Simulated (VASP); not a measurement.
# Au (P6_3/mmc) in VASP: further runs

Runs on Au. Level: LDA. Tasks: electric field gradients.

Everything below comes from runs of VASP 6.6.1. Logs are shortened: lines on timing, memory, paths and dates and some standing lists are left out, and cuts for length are marked.

## (1) The cell of the first run

The structure is hexagonal, space group P6_3/mmc (No. 194). Conventional cell: a = 2.900 Å, b = 2.900 Å, c = 4.929 Å, α = 90.00°, β = 90.00°, γ = 120.00°. Au (site symmetry -6m2) has 12 Au at 2.90 to 2.98 Å within 3.8 Å.

This isn't the form of Au at room conditions, which is fcc.

## (2) Electric field gradients, LDA (zz strain of +1 %)

Contents of INCAR:

```
PREC = Accurate ; ENCUT = 400
EDIFF = 1E-8 ; ISMEAR = -1
SIGMA = 0.03 ; LREAL = F
LASPH = T ; NELM = 120
ALGO = Normal ; ISIF = 2
LWAVE = F ; LCHARG = F
LEFG = T ; NBANDS = 18
GGA_COMPAT = F
```

Contents of KPOINTS:

```
regular mesh
0
Gamma
  14 14 8
```

Contents of POSCAR:

```
Au
1.0
    2.8999984104      0.0000000000      0.0000000000
   -1.4499992052      2.5114722944      0.0000000000
    0.0000000000      0.0000000000      4.9288000000
Au
2
Direct
    0.3333333333      0.6666666667      0.7500000000
    0.6666666667      0.3333333333      0.2500000000
```

Potentials or basis: VASP PAW LDA potentials, release 64 (Au).

Launch:

```console
$ cat potpaw_LDA.64/Au/POTCAR > POTCAR
$ mpirun -np 1 vasp_std > vasp.out
```

OUTCAR:

```text
PREC = Accurate
   ENCUT = 400
   EDIFF = 1E-8
   ISMEAR = -1
   LREAL = F
   LASPH = T
   NELM = 120
   ISIF = 2

 ion  position               nearest neighbor table
   1  0.333  0.667  0.750-   2 2.98   2 2.98   2 2.98   2 2.98   2 2.98   2 2.98
   2  0.667  0.333  0.250-   1 2.98   1 2.98   1 2.98   1 2.98   1 2.98   1 2.98

  LATTYP: Found a hexagonal cell.
 ALAT       =     2.8999984104
 C/A-ratio  =     1.6995871385

  Lattice vectors:

 A1 = (   2.8999984104,   0.0000000000,   0.0000000000)
 A2 = (  -1.4499992052,   2.5114722944,   0.0000000000)
 A3 = (   0.0000000000,   0.0000000000,   4.9288000000)

Analysis of symmetry for initial positions (statically):
=====================================================================
 Subroutine PRICEL returns:
 Original cell was already a primitive cell.

 Routine SETGRP: Setting up the symmetry group for a
 hexagonal supercell.

 Subroutine GETGRP returns: Found 24 space group operations
 (whereof 12 operations were pure point group operations)
 out of a pool of 24 trial point group operations.

The static configuration has the point symmetry D_3d.
 The point group associated with its full space group is D_6h.

Analysis of symmetry for dynamics (positions and initial velocities):
=====================================================================
 Subroutine PRICEL returns:
 Original cell was already a primitive cell.

 Routine SETGRP: Setting up the symmetry group for a
 hexagonal supercell.

 Subroutine GETGRP returns: Found 24 space group operations
 (whereof 12 operations were pure point group operations)
 out of a pool of 24 trial point group operations.

The dynamic configuration has the point symmetry D_3d.
 The point group associated with its full space group is D_6h.

 Subroutine INISYM returns: Found 24 space group operations
 (whereof 12 operations are pure point group operations),
 and found     1 'primitive' translations

----------------------------------------------------------------------------------------

                                     Primitive cell

  volume of cell :      35.8978

  direct lattice vectors                    reciprocal lattice vectors
     2.899998410  0.000000000  0.000000000     0.344827775  0.199086409  0.000000000
    -1.449999205  2.511472294  0.000000000     0.000000000  0.398172818  0.000000000
     0.000000000  0.000000000  4.928800000     0.000000000  0.000000000  0.202889141

  length of vectors
     2.899998410  2.899998410  4.928800000     0.398172818  0.398172818  0.202889141

  position of ions in fractional coordinates (direct lattice)
     0.333333333  0.666666667  0.750000000
     0.666666667  0.333333333  0.250000000

  ion indices of the primitive-cell ions
   primitive index   ion index
                 1           1
                 2           2

----------------------------------------------------------------------------------------

 KPOINTS: regular mesh

Automatic generation of k-mesh.
 Grid dimensions read from file:
 generate k-points for:   14   14    8

 Generating k-lattice:

  Cartesian coordinates                     Fractional coordinates (reciprocal lattice)
     0.024630555  0.014220458  0.000000000     0.071428571  0.000000000  0.000000000
     0.000000000  0.028440916  0.000000000     0.000000000  0.071428571  0.000000000
     0.000000000  0.000000000  0.025361143     0.000000000  0.000000000  0.125000000

  Length of vectors
     0.028440916  0.028440916  0.025361143

  Shift w.r.t. Gamma in fractional coordinates (k-lattice)
     0.000000000  0.000000000  0.000000000

 Subroutine IBZKPT returns following result:
 ===========================================

 Found    120 irreducible k-points:

 Following reciprocal coordinates:
            Coordinates               Weight
  0.000000  0.000000  0.000000      1.000000
  0.071429  0.000000  0.000000      6.000000
  0.142857  0.000000  0.000000      6.000000
  0.214286  0.000000  0.000000      6.000000
  0.285714  0.000000  0.000000      6.000000
  0.357143  0.000000  0.000000      6.000000
[... 16 lines left out ...]
  0.285714  0.285714  0.000000      6.000000
  0.357143  0.285714  0.000000      6.000000
 [... further k-points ...]
   k-points           NKPTS =    120   k-points in BZ     NKDIM =    120   number of bands    NBANDS=     18
   number of dos      NEDOS =    301   number of ions     NIONS =      2
   total plane-waves  NPLWV =  12800
   dimension x,y,z NGX =    20 NGY =   20 NGZ =   32
   dimension x,y,z NGXF=    40 NGYF=   40 NGZF=   64
   ions per type =               2
   NGX,Y,Z   is equivalent  to a cutoff of  11.47, 11.47, 10.79 a.u.
   NGXF,Y,Z  is equivalent  to a cutoff of  22.93, 22.93, 21.59 a.u.
 SYSTEM =  unknown system
   PREC   = accura    normal or accurate (medium, high low for compatibility)
   ISTART =      0    job   : 0-new  1-cont  2-samecut
   ICHARG =      2    charge: 1-file 2-atom 10-const
   ISPIN  =      1    spin polarized calculation?
   LNONCOLLINEAR =      F non collinear calculations
   LSORBIT =      F    spin-orbit coupling
   LASPH  =      T    aspherical Exc in radial PAW
   ENCUT  =  400.0 eV  29.40 Ry    5.42 a.u.   4.73  4.73  8.04*2*pi/ulx,y,z
   NELM   =    120;   NELMIN=  2; NELMDL= -5     # of ELM steps
   EDIFF  = 0.1E-07   stopping-criterion for ELM
   LREAL  =      F    real-space projection
   EDIFFG = 0.1E-06   stopping-criterion for IOM
   NSW    =      0    number of steps for IOM
   IBRION =     -1    ionic relax: 0-MD 1-quasi-New 2-CG
   NFREE  =      0    steps in history (QN), initial steepest desc. (CG)
   ISIF   =      2    stress and relaxation
   ISYM   =      2    0-nonsym 1-usesym 2-fastsym
   POTIM  = 0.5000    time-step for ionic-motion
   TEBEG  =    0.0;   TEEND  =   0.0 temperature during run
   PSTRESS=    0.0 pullay stress
   NELECT =      22.0000    total number of electrons
   NUPDOWN=      -1.0000    fix difference up-down
   EMIN   =  10.00;   EMAX   =-10.00  energy-range for DOS
   EFERMI =   0.00;   METHOD = LEGACY
   ISMEAR =    -1;   SIGMA  =   0.03  broadening in eV -4-tet -1-fermi 0-gaus
   EFERMI_NEDOS =   21; number of points for ismear=-14 and -15
   IALGO  =     38    algorithm
   IMIX   =      4    mixing-type and parameters
     AMIX     =   0.40;   BMIX     =  1.00
     AMIX_MAG =   1.60;   BMIX_MAG =  1.00
  volume/ion in A,a.u.               =      17.95       121.13
  Fermi-wavevector in a.u.,A,eV,Ry     =   1.390571  2.627799 26.309431  1.933689
  Thomas-Fermi vector in A             =   2.514494
   LORBIT       =      0    0 simple, 1 ext, 2 COOP (PROOUT), +10 PAW based schemes
   GGA     = CA    functional components
   LHFCALC =     F    Hartree Fock is set to
   AEXX    =    0.0000 exact exchange contribution
   IVDW    =     0    specifies the selected vdW correction
   LEPSILON=     F    determine dielectric tensor
   LRPA    =     F    only Hartree local field effects (RPA)
 non-spin polarized calculation
  energy-cutoff  :      400.00
  volume of cell :       35.90
 maximum number of plane-waves:       667
 NGX is ok and might be reduce to    20

 number of electron      21.9999992 magnetization

 Free energy of the ion-electron system (eV)
  ---------------------------------------------------
  ext. energy  EPLUGINS =         0.00000000
  ---------------------------------------------------
  free energy    TOTEN  =        -8.76539653 eV

  energy without entropy =       -8.76157500  energy(sigma->0) =       -8.76348576

 E-fermi :   8.4140     XC(G=0): -12.6830

 val. band max:        8.4123748768   @ k =   0.4286   0.0714   0.2500
 cond. band min:       8.4269305472   @ k =   0.3571   0.1429   0.2500
 fundamental gap:      0.0145556703
 Fermi energy:         8.4140141124

 k-point     1 :       0.0000    0.0000    0.0000
  band No.  band energies     occupation
      1      -0.9503      2.00000
      2       1.4086      2.00000
      3       3.7658      2.00000
      4       4.0834      2.00000
      5       4.0834      2.00000
      6       4.3553      2.00000
[... 10 lines left out ...]
     17      26.4965      0.00000
     18      26.4965      0.00000
[... 463 lines left out ...]
 k-point    24 :       0.3571    0.2857    0.0000
  band No.  band energies     occupation
      1       2.6562      2.00000
      2       3.0548      2.00000
      3       3.0972      2.00000
      4       3.7013      2.00000
      5       3.9277      2.00000
      6       4.0411      2.00000
[... 10 lines left out ...]
     17      19.1113      0.00000
     18      19.3421      0.00000

 [... further k-points ...]

------------------------ aborting loop because EDIFF is reached ----------------------------------------

  FORCE on cell =-STRESS in cart. coord.  units (eV):
  Direction    XX          YY          ZZ          XY          YZ          ZX
  --------------------------------------------------------------------------------------
  -------------------------------------------------------------------------------------
  Total       -2.5685875     -2.5685875     -2.5117360      0.0000000      0.0000000      0.0000000
  in kB     -114.6403740   -114.6403740   -112.1029964      0.0000000      0.0000000      0.0000000
  external PRESSURE =    -113.7945814 kB  Pullay stress =       0.0000000 kB

 VOLUME and BASIS-vectors are now :
 -----------------------------------------------------------------------------
  energy-cutoff  :      400.00
  volume of cell :       35.90
      direct lattice vectors                 reciprocal lattice vectors
     2.899998410  0.000000000  0.000000000     0.344827775  0.199086409  0.000000000
    -1.449999205  2.511472294  0.000000000     0.000000000  0.398172818  0.000000000
     0.000000000  0.000000000  4.928800000     0.000000000  0.000000000  0.202889141

 POSITION                                       TOTAL-FORCE (eV/Angst)
 -----------------------------------------------------------------------------------
     -0.00000      1.67431      3.69660        -0.000000      0.000000      0.000000
      1.45000      0.83716      1.23220         0.000000      0.000000      0.000000
 -----------------------------------------------------------------------------------
    total drift:                               -0.000000      0.000000     -0.000000

  FREE ENERGIE OF THE ION-ELECTRON SYSTEM (eV)
  ---------------------------------------------------
  free  energy   TOTEN  =        -8.7653965295 eV

  energy  without entropy=       -8.7615749969  energy(sigma->0) =       -8.76348576

 Electric field gradients (V/A^2)
---------------------------------------------------------------------
 ion       V_xx      V_yy      V_zz      V_xy      V_xz      V_yz
---------------------------------------------------------------------
   1     -11.560   -11.561    23.121    -0.000     0.000    -0.000
   2     -11.560   -11.561    23.121    -0.000    -0.000     0.000
---------------------------------------------------------------------

 Electric field gradients after diagonalization (V/A^2)
 (convention: |V_zz| > |V_xx| > |V_yy|)
----------------------------------------------------------------------
 ion       V_xx      V_yy      V_zz     asymmetry (V_yy - V_xx)/ V_zz
----------------------------------------------------------------------
   1     -11.561   -11.560    23.121       0.000
   2     -11.561   -11.560    23.121       0.000
----------------------------------------------------------------------

           NMR quadrupolar parameters

 Cq : quadrupolar parameter    Cq=e*Q*V_zz/h
 eta: asymmetry parameters     (V_yy - V_xx)/ V_zz
 Q  : nuclear electric quadrupole moment in mb (millibarn)
----------------------------------------------------------------------
 ion       Cq(MHz)       eta       Q (mb)
----------------------------------------------------------------------
   1       0.056       0.000       1.000
   2       0.056       0.000       1.000
----------------------------------------------------------------------
```

It took 14 s on 1 thread of Intel Xeon 8481C, shared host; peak memory 0.16 GiB.

What came out:

```
Free energy                             : -8.7654 eV
Pressure                                : -11.4 GPa
Band gap on the k mesh                  : zero (bands 11 and 12 overlap by 6.28 eV)
Largest electric field gradient by atom : Au +23.1 V/Å²
```

Stress tensor (GPa, compression positive):
```
-11.46   0.00   0.00
  0.00 -11.46   0.00
  0.00   0.00 -11.21
```

Electric field gradients, principal values (V/Å²):
| atom | least | middle | greatest (by size) |
| --- | --- | --- | --- |
| 1 Au | -11.560 | -11.561 | 23.121 |
| 2 Au | -11.560 | -11.561 | 23.121 |

Caveat: the cell differs from its parent crystal (zz strain of +1 %); the cell stands under tension; without QUAD_EFG the Cq values of the log hold for a quadrupole moment of 1 mb, not for the nuclei; spin-orbit coupling is left out, which moves the levels of the heavy elements.

## (3) Electric field gradients, LDA (zz strain of -2 %)

Contents of INCAR:

```
ALGO = Normal
EDIFF = 1E-8
ENCUT = 400
GGA = CA
GGA_COMPAT = False
ISIF = 2
ISMEAR = -1
LASPH = True
LCHARG = False
LEFG = True
LREAL = False
LWAVE = False
NBANDS = 18
NELM = 120
PREC = Accurate
SIGMA = 0.03
```

Contents of KPOINTS:

```
k-points
0
Gamma
  14 14 8
```

Edit POSCAR of step 2 so:

```diff
@@ -4,3 +4,3 @@
    -1.4499992052      2.5114722944      0.0000000000
-    0.0000000000      0.0000000000      4.9288000000
+    0.0000000000      0.0000000000      4.7824000000
 Au
```

Potentials or basis: VASP PAW LDA potentials, release 64 (Au).

Launch:

```console
$ cat potpaw_LDA.64/Au/POTCAR > POTCAR
$ mpirun -np 1 vasp_std > vasp.out
```

OUTCAR:

```text
EDIFF = 1E-8
   ENCUT = 400
   GGA = CA
   ISIF = 2
   ISMEAR = -1
   LASPH = True
   LREAL = False
   NELM = 120
   PREC = Accurate

 ion  position               nearest neighbor table
   1  0.333  0.667  0.750-   2 2.92   2 2.92   2 2.92   2 2.92   2 2.92   2 2.92
   2  0.667  0.333  0.250-   1 2.92   1 2.92   1 2.92   1 2.92   1 2.92   1 2.92

  LATTYP: Found a hexagonal cell.
 ALAT       =     2.8999984104
 C/A-ratio  =     1.6491043522

  Lattice vectors:

 A1 = (   2.8999984104,   0.0000000000,   0.0000000000)
 A2 = (  -1.4499992052,   2.5114722944,   0.0000000000)
 A3 = (   0.0000000000,   0.0000000000,   4.7824000000)

Analysis of symmetry for initial positions (statically):
=====================================================================
 Subroutine PRICEL returns:
 Original cell was already a primitive cell.

 Routine SETGRP: Setting up the symmetry group for a
[... 695 lines left out ...]
  energy-cutoff  :      400.00
  volume of cell :       34.83
      direct lattice vectors                 reciprocal lattice vectors
     2.899998410  0.000000000  0.000000000     0.344827775  0.199086409  0.000000000
    -1.449999205  2.511472294  0.000000000     0.000000000  0.398172818  0.000000000
     0.000000000  0.000000000  4.782400000     0.000000000  0.000000000  0.209100033

 POSITION                                       TOTAL-FORCE (eV/Angst)
 -----------------------------------------------------------------------------------
     -0.00000      1.67431      3.58680         0.000000     -0.000000      0.000000
      1.45000      0.83716      1.19560        -0.000000      0.000000      0.000000
 -----------------------------------------------------------------------------------
    total drift:                               -0.000000      0.000000     -0.000000

  FREE ENERGIE OF THE ION-ELECTRON SYSTEM (eV)
  ---------------------------------------------------
  free  energy   TOTEN  =        -8.8275338033 eV

  energy  without entropy=       -8.8243583457  energy(sigma->0) =       -8.82594607

 Electric field gradients (V/A^2)
---------------------------------------------------------------------
 ion       V_xx      V_yy      V_zz      V_xy      V_xz      V_yz
---------------------------------------------------------------------
   1      -3.367    -3.367     6.734    -0.000     0.000    -0.000
   2      -3.367    -3.367     6.734    -0.000    -0.000     0.000
---------------------------------------------------------------------

 Electric field gradients after diagonalization (V/A^2)
 (convention: |V_zz| > |V_xx| > |V_yy|)
----------------------------------------------------------------------
 ion       V_xx      V_yy      V_zz     asymmetry (V_yy - V_xx)/ V_zz
----------------------------------------------------------------------
   1      -3.367    -3.366     6.734       0.000
   2      -3.367    -3.366     6.734       0.000
----------------------------------------------------------------------

           NMR quadrupolar parameters

 Cq : quadrupolar parameter    Cq=e*Q*V_zz/h
 eta: asymmetry parameters     (V_yy - V_xx)/ V_zz
 Q  : nuclear electric quadrupole moment in mb (millibarn)
----------------------------------------------------------------------
 ion       Cq(MHz)       eta       Q (mb)
----------------------------------------------------------------------
   1       0.016       0.000       1.000
   2       0.016       0.000       1.000
----------------------------------------------------------------------
```

Wall time 47 s (1 thread of Intel Xeon 8481C, shared host); peak memory 0.16 GiB.

What came out:

```
Free energy                             : -8.8275 eV
Pressure                                : -7.6 GPa
Band gap on the k mesh                  : zero (bands 11 and 12 overlap by 6.36 eV)
Largest electric field gradient by atom : Au +6.7 V/Å²
```

Levels at points of the mesh, in eV from the Fermi level:
| k point | band 7 | band 8 | band 9 | band 10 | band 11 | band 12 | band 13 | band 14 | band 15 | band 16 |
| --- | --- | --- | --- | --- | --- | --- | --- | --- | --- | --- |
| (0.00, 0.00, 0.00) | -4.08 | -3.51 | -3.51 | -2.09 | -2.09 | -0.89 | 2.85 | 14.55 | 16.03 | 16.79 |
| (0.50, 0.00, 0.00) | -3.61 | -1.85 | -1.82 | -1.65 | 0.37 | 1.49 | 5.83 | 7.32 | 7.35 | 10.05 |
| (0.00, 0.00, 0.50) | -4.46 | -4.46 | -2.55 | -2.55 | -2.55 | -2.55 | 10.94 | 10.94 | 14.82 | 14.82 |
| (0.50, 0.00, 0.50) | -2.31 | -2.31 | -1.73 | -1.73 | 0.51 | 0.51 | 3.86 | 3.86 | 13.40 | 13.40 |

Electric field gradients, principal values (V/Å²):
| atom | least | middle | greatest (by size) |
| --- | --- | --- | --- |
| 1 Au | -3.366 | -3.367 | 6.734 |
| 2 Au | -3.366 | -3.367 | 6.734 |

Caveat: the cell differs from its parent crystal (zz strain of -2 %); the cell stands under tension; without QUAD_EFG the Cq values of the log hold for a quadrupole moment of 1 mb, not for the nuclei; spin-orbit coupling is left out, which moves the levels of the heavy elements.
